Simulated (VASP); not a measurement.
Here is a VASP 6.6.1 calculation.

File INCAR:

```
SYSTEM = Si62O
PREC     = Accurate       ! precision mode
ENCUT    = 520            ! plane-wave cutoff, eV
EDIFF    = 1E-6           ! SCF threshold, eV
ISMEAR   = -1             ! smearing method
SIGMA    = 0.05           ! smearing width, eV
LREAL    = Auto         
LASPH    = .TRUE.         ! aspherical terms in the spheres
NELM     = 120            ! most SCF steps
ALGO     = Normal         ! electronic algorithm
ISIF     = 2              ! what is computed and relaxed
LWAVE    = .FALSE.        ! write WAVECAR
LCHARG   = .FALSE.        ! write CHGCAR
GGA      = PS             ! functional
NBANDS   = 164            ! bands
GGA_COMPAT= .FALSE.
```

File KPOINTS:

```
Automatic mesh
0
G
  1 1 1
  0 0 0
```

POSCAR

```
Si62O
1.0
   10.8655790000      0.0000000000      0.0000000000
    0.0000000000     10.8655790000      0.0000000000
    0.0000000000      0.0000000000     10.8655790000
Si O
62 1
Direct
    0.9986500000      0.9993300000      0.0019200000
    0.9973500000      0.9980300000      0.4994600000
    0.9995800000      0.4981200000      0.0015200000
    0.0002000000      0.4989400000      0.5012400000
    0.4974400000      0.0002500000      0.0015200000
    0.4982600000      0.0008800000      0.5012400000
    0.4984500000      0.4991300000      0.0019000000
    0.1223600000      0.1230400000      0.1287200000
    0.1219400000      0.1226100000      0.6257400000
    0.1249500000      0.6228100000      0.1289900000
    0.1283700000      0.6217500000      0.6264600000
    0.6221300000      0.1256200000      0.1289900000
    0.6210700000      0.1290500000      0.6264600000
    0.6265400000      0.6272100000      0.1221000000
    0.2455300000      0.2462100000      0.9989900000
    0.2496700000      0.2503400000      0.5082600000
    0.2509300000      0.7483400000      0.0007300000
    0.2628400000      0.7338500000      0.4983100000
    0.7476700000      0.2516000000      0.0007300000
    0.7331700000      0.2635200000      0.4983100000
    0.7522300000      0.7529100000      0.0005100000
    0.7454400000      0.7461200000      0.5117500000
    0.3706400000      0.3713100000      0.1226000000
    0.3836000000      0.3842800000      0.6128400000
    0.3739400000      0.8741700000      0.1267900000
    0.3781600000      0.8686500000      0.6236300000
    0.8735000000      0.3746200000      0.1267900000
    0.8679800000      0.3788400000      0.6236300000
    0.8749100000      0.8755900000      0.1297900000
    0.8733100000      0.8739900000      0.6277500000
    0.2483400000      0.9975900000      0.2530300000
    0.2499600000      0.9962600000      0.7514200000
    0.2500300000      0.4950100000      0.2523600000
    0.2529300000      0.4915600000      0.7458900000
    0.7491300000      0.9995500000      0.2551500000
    0.7488600000      0.0036000000      0.7492000000
    0.7476400000      0.5014300000      0.2491100000
    0.7487400000      0.5069200000      0.7528700000
    0.3701500000      0.1253700000      0.3783300000
    0.3739800000      0.1241400000      0.8744300000
    0.3951700000      0.6053100000      0.3704500000
    0.3757300000      0.6199200000      0.8712800000
    0.8671500000      0.1306400000      0.3803600000
    0.8727700000      0.1254800000      0.8774500000
    0.8697600000      0.6226200000      0.3809100000
    0.8766900000      0.6280800000      0.8758100000
    0.9969100000      0.2490100000      0.2530300000
    0.9955900000      0.2506300000      0.7514200000
    0.9988800000      0.7498100000      0.2551500000
    0.0029200000      0.7495400000      0.7491900000
    0.4943400000      0.2507100000      0.2523600000
    0.4908800000      0.2536000000      0.7458900000
    0.5007600000      0.7483100000      0.2491100000
    0.5062500000      0.7494200000      0.7528700000
    0.1246900000      0.3708300000      0.3783300000
    0.1234700000      0.3746500000      0.8744300000
    0.1299600000      0.8678300000      0.3803600000
    0.1248100000      0.8734500000      0.8774500000
    0.6046300000      0.3958500000      0.3704500000
    0.6192400000      0.3764000000      0.8712800000
    0.6219500000      0.8704300000      0.3809100000
    0.6274000000      0.8773700000      0.8758100000
    0.5143800000      0.5150500000      0.4130400000
```

Potentials or basis: VASP PAW PBE potentials, release 64 (Si, O).

The run is started by

```bash
$ cat potpaw_PBE.64/Si/POTCAR potpaw_PBE.64/O/POTCAR > POTCAR
$ mpirun -np 1 vasp_gam > vasp.out
```

(1) Estimate the largest force.

(2) Estimate the pressure.

Answers

(1) 0.351 eV/Å.

(2) -0.5 GPa.

Caveat: the k points lie up to 0.58 Å⁻¹ apart; the PAW data sets were made with another functional, which shifts forces and pressure a little.

The PBEsol single point behind this (63 atoms in its input) took 7.3 min (wall time) on one MPI rank of Intel Xeon (Emerald Rapids). The host was shared with other jobs, which can slow a run.
